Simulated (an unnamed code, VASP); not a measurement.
# In4PN3: VASP beside the unnamed code

INCAR

```
SYSTEM = In4PN3
PREC = Accurate
ENCUT = 520
EDIFF = 1E-6
ISMEAR = -1
SIGMA = 0.02
LREAL = .False.
LASPH = .True.
NELM = 60
ALGO = Normal
ISIF = 2
LWAVE = .False.
LCHARG = .False.
GGA = PE
NBANDS = 46
```

The input KPOINTS:

```
regular mesh
0
Gamma
  6 6 6
  0 0 0
```

Contents of POSCAR:

```
In4PN3
1.0
   -2.6765850480      2.6765850480      5.2566565933
    2.6765850480     -2.6765850480      5.2566565933
    2.6765850480      2.6765850480     -5.2566565933
N In P
3 4 1
Direct
    0.2500000000      0.7500000000      0.5000000000
    0.5000000000      0.5000000000      0.0000000000
    0.7500000000      0.2500000000      0.5000000000
    0.8598010645      0.4104652162      0.0000000000
    0.1401989355      0.1401989355      0.5506641517
    0.4104652162      0.8598010645      0.0000000000
    0.5895347838      0.5895347838      0.4493358483
    0.0000000000      0.0000000000      0.0000000000
```

Input for the unnamed code:

```yaml
crystal:
  lattice:
    - [-2.676585048, 2.676585048, 5.2566565933]
    - [2.676585048, -2.676585048, 5.2566565933]
    - [2.676585048, 2.676585048, -5.2566565933]
  atoms:
    - { symbol: "N", position: [0.25, 0.75, 0.5] }
    - { symbol: In, position: [0.8598010645, 0.4104652162, 0.0] }
    - { symbol: "N", position: [0.5, 0.5, 0.0] }
    - { symbol: In, position: [0.1401989355, 0.1401989355, 0.5506641517] }
    - { symbol: "N", position: [0.75, 0.25, 0.5] }
    - { symbol: In, position: [0.4104652162, 0.8598010645, 0.0] }
    - { symbol: P, position: [0.0, 0.0, 0.0] }
    - { symbol: In, position: [0.5895347838, 0.5895347838, 0.4493358483] }
kpoints:
  mp_grid: { grid: [6, 6, 6] }
hamiltonian:
  xc: pbe
scf:
  occupations: { method: fermi_dirac, width: 0.02 }
  n_extra_bands: 6
output:
  forces: true
  stress: true
  eigenvalues: true
```

Alike in both runs: task single point; functional PBE; k mesh 6 × 6 × 6; occupations fermi-dirac, width 0.02 eV; no spin polarisation.

|  | VASP | unnamed code |
| --- | --- | --- |
| version | VASP 6.6.1 | unnamed code |
| potentials or method | VASP PAW PBE potentials, release 64 (N, In_d, P) | plane waves, PAW |
| plane-wave cutoff (eV) | 520 | 420 |
| valence electrons in the cell | 72 | 72 |

```csv
,VASP,unnamed code,unnamed code less VASP
pressure (GPa),-2.7,-2.7,-0.08
rms of the force components (eV/Å),0.020,0.013,-0.0078
```

Cost of the runs:

- unnamed code: 7 s of wall time on 2 threads of an Arm Neoverse V2, started by `dft run input.yaml --threads 2 --pin off --max-ram 3686MiB --backend cpu --events-out ev --progress --plain --runs-dir out`.

Each time is that of a single run on a shared host, so it is rough. A time includes anything else that the run computed. The unnamed code was a development build.
